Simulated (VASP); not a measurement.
PrW2I2: single point with PBE

The system is PrW2I2.

```
Pr W I
1.0
     4.71040    0.00000    0.00000
     0.00000    4.71040    0.00000
     0.00000    0.00000   10.62739
Pr W I
2 4 4
Direct
  0.50000 0.00000 0.25112
  0.00000 0.50000 0.74888
  0.00000 0.00000 0.00000
  0.50000 0.50000 0.00000
  0.50000 0.00000 0.62461
  0.00000 0.50000 0.37539
  0.00000 0.00000 0.50000
  0.50000 0.50000 0.50000
  0.50000 0.00000 0.87189
  0.00000 0.50000 0.12811
```

The cell was built from a structure type or drawn by symmetry, and may not be a known phase.

| Item | Value |
| --- | --- |
| Program | VASP 6.6.1 |
| Task | single point |
| Functional | PBE |
| Potentials or basis | VASP PAW PBE potentials, release 64 (Pr_3, W_sv, I), 4f in core |
| Cutoff | 500 eV |
| k mesh | 3 × 3 × 2 |
| Occupations | gaussian, width 0.2 eV |
| Spin | no spin polarisation |
| Dipole correction | no |
| Mended | yes |
| Further INCAR settings | ALGO = Normal; EDIFF = 1e-06; NBANDS = 64 |

| Property | Result |
| --- | --- |
| Pressure | 0.0 GPa |
| Largest force | 0.045 eV/Å |
| Band gap on the k mesh | zero (bands 53 and 54 overlap by 0.38 eV) |

Forces in eV/Å, atoms in the order of the input:
```
Pr   0.000  0.000  0.045
Pr   0.000  0.000 -0.045
W    0.000  0.000  0.000
W    0.000  0.000  0.000
W    0.000  0.000 -0.045
W    0.000  0.000  0.045
I    0.000  0.000  0.000
I    0.000  0.000  0.000
I    0.000  0.000  0.015
I    0.000  0.000 -0.015
```

Stress tensor (GPa, compression positive):
```
-0.06  0.00  0.00
 0.00 -0.06  0.00
 0.00  0.00  0.06
```

Levels at points of the mesh, in eV from the Fermi level:
```
           k point  band 51  band 52  band 53  band 54  band 55  band 56
(0.00, 0.00, 0.00)     0.30     0.30     0.31     0.45     0.45     0.71
(0.00, 0.00, 0.50)    -0.21    -0.03    -0.03     0.69     0.76     0.86
```

It took 56 s on 1 thread of AMD EPYC 9R45 96-Core Processor (Zen 5), with other jobs on the host, peak memory 0.31 GiB.

Caveat: the k points lie up to 0.44 Å⁻¹ apart; spin-orbit coupling is left out, which moves the levels of the heavy elements; the 4f electrons are frozen in the core, so they carry no moment and show no levels; the run has no spin polarisation. Spin polarisation is off, so any magnetic state and its effect on volume and gap are missing.
